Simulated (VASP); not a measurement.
Wanted: the native input for a VASP 6.6.1 run.

```
Task                   : single point
Functional             : r2SCAN
Potentials or basis    : VASP PAW PBE potentials, release 64 (K_sv, I)
Cutoff                 : 520 eV
k mesh                 : 6 × 6 × 6
Occupations            : gaussian, width 0.01 eV
Spin                   : no spin polarisation
Dipole correction      : no
Further INCAR settings : ALGO = Normal; EDIFF = 1e-07; NBANDS = 15
```

The system is KI.

```xyz
2
Lattice="3.3201 3.3201 0.0000 -3.3201 3.3201 0.0000 0.0000 3.3201 3.3201" Properties=species:S:1:pos:R:3 pbc="T T T"
K     0.0000    0.0000    0.0000
I     0.0000    3.3201    0.0000
```

The input as run:

POSCAR

```
KI
1.0
    3.3201116157      3.3201116157      0.0000000000
   -3.3201116157      3.3201116157      0.0000000000
    0.0000000000      3.3201116157      3.3201116157
K I
1 1
Direct
    0.0000000000      0.0000000000      0.0000000000
    0.5000000000      0.5000000000      0.0000000000
```

INCAR.step1

```
SYSTEM = KI
ALGO = Normal
EDIFF = 1E-4
ENCUT = 520
GGA = PE
ISMEAR = 0
LASPH = .TRUE.
LCHARG = .FALSE.
LREAL = .FALSE.
LWAVE = .TRUE.
NBANDS = 15
NELM = 100
PREC = Accurate
SIGMA = 0.01
```

INCAR.step2

```
SYSTEM = KI
ALGO = Normal
EDIFF = 1E-7
ENCUT = 520
ISIF = 2
ISMEAR = 0
ISTART = 1
LASPH = .TRUE.
LCHARG = .FALSE.
LMIXTAU = .TRUE.
LREAL = .FALSE.
LWAVE = .FALSE.
METAGGA = R2SCAN
NBANDS = 15
NELM = 100
PREC = Accurate
SIGMA = 0.01
```

KPOINTS

```
k-points
0
G
  6 6 6
  0 0 0
```

Potentials or basis: VASP PAW PBE potentials, release 64 (K_sv, I).

Launch:

```console
$ cat potpaw_PBE.64/K_sv/POTCAR potpaw_PBE.64/I/POTCAR > POTCAR
$ cp INCAR.step1 INCAR
$ mpirun -np 1 vasp_std > vasp.out
$ cp INCAR.step2 INCAR
$ mpirun -np 1 vasp_std > vasp.out
```

Results of the run:

```
Pressure               : 4.0 GPa
Band gap on the k mesh : 4.98 eV (least direct gap 5.16 eV)
```

Caveat: the cell stands under pressure; the PAW data sets were made with another functional, which shifts forces and pressure a little; spin-orbit coupling is left out, which moves the levels of the heavy elements.

Run time: 46 s on 1 thread of Intel Xeon 8481C, with other jobs on the host, peak memory 0.22 GiB.
